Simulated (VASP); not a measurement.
Set up this calculation in VASP 6.6.1, as the native input.

- Task: single point
- Functional: LDA
- Potentials or basis: VASP PAW LDA potentials, release 64 (Na_pv, I)
- Cutoff: 500 eV
- k mesh: 8 × 8 × 8
- Occupations: gaussian, width 0.01 eV
- Spin: no spin polarisation
- Dipole correction: no
- Further INCAR settings: ALGO = Normal; EDIFF = 1e-06; NBANDS = 14

The structure of NaI lies in POSCAR:

```
NaI
1.0
    0.0000000000      3.1301350737      3.1301350737
    3.1301350737      0.0000000000      3.1301350737
    3.1301350737      3.1301350737      0.0000000000
Na I
1 1
Direct
    0.0000000000      0.0000000000      0.0000000000
    0.5000000000      0.5000000000      0.5000000000
```

The input as run:

INCAR

```
SYSTEM = NaI
ALGO = Normal
EDIFF = 1E-6
ENCUT = 500
GGA_COMPAT = .FALSE.
ISIF = 2
ISMEAR = 0
LASPH = .TRUE.
LCHARG = .TRUE.
LELF = .TRUE.
LREAL = .FALSE.
LVHAR = .TRUE.
LWAVE = .FALSE.
NBANDS = 14
NELM = 120
PREC = Accurate
SIGMA = 0.01
```

KPOINTS

```
k-points
0
G
  8 8 8
  0 0 0
```

Potentials or basis: VASP PAW LDA potentials, release 64 (Na_pv, I).

Command:

```bash
$ cat potpaw_LDA.64/Na_pv/POTCAR potpaw_LDA.64/I/POTCAR > POTCAR
$ mpirun -np 1 vasp_std > vasp.out
```

It gave:

| Property | Result |
| --- | --- |
| Pressure | 0.0 GPa |
| Band gap on the k mesh | 3.63 eV |

Caveat: spin-orbit coupling is left out, which moves the levels of the heavy elements.

It took 18 s on 1 thread of Intel(R) Xeon(R) Processor (Emerald Rapids) (shared host), peak memory 0.16 GiB.
